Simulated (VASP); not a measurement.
A run of VASP 6.6.1:

POSCAR

```
Zn
1.0
    2.5244725385      0.0000000000      0.0000000000
   -1.2622362692      2.1862573495      0.0000000000
    0.0000000000      0.0000000000      4.1829079874
Zn
2
Direct
    0.3333333333      0.6666666667      0.2500000000
    0.6666666667      0.3333333333      0.7500000000
```

The input INCAR.step1:

```
  PREC = Accurate
  ENCUT = 600
  ISMEAR = 0
  SIGMA = 0.1
  LREAL = F
  LASPH = T
  NELM = 100
  GGA = PE
  ALGO = Normal
  EDIFF = 1E-4
  LWAVE = T
  LCHARG = F
```

Contents of INCAR.step2:

```
  PREC = Accurate
  ENCUT = 600
  EDIFF = 1E-6
  ISMEAR = 0
  SIGMA = 0.1
  LREAL = F
  LASPH = T
  NELM = 100
  ALGO = Normal
  ISIF = 3
  LWAVE = F
  LCHARG = F
  METAGGA = R2SCAN
  LMIXTAU = T
  IBRION = 2
  NSW = 70
  EDIFFG = -0.008
  PSTRESS = 300.0
  ISTART = 1
```

Contents of KPOINTS:

```
regular mesh
0
Gamma
  18 18 10
```

Potentials or basis: VASP PAW PBE potentials, release 64 (Zn).

The run is started by

```bash
$ cat potpaw_PBE.64/Zn/POTCAR > POTCAR
$ cp INCAR.step1 INCAR
$ mpirun -np 1 vasp_std > vasp.out
$ cp INCAR.step2 INCAR
$ mpirun -np 1 vasp_std > vasp.out
```

Hardware: 1 thread of Intel(R) Xeon(R) 6975P-C (Granite Rapids), with other jobs on the host.

Problem. How long does it take, and how much memory?

Solution. Wall time 14 min on 1 thread of Intel(R) Xeon(R) 6975P-C (Granite Rapids), on a shared host, peak memory 0.22 GiB. Counts: k points 222, ion steps 12.
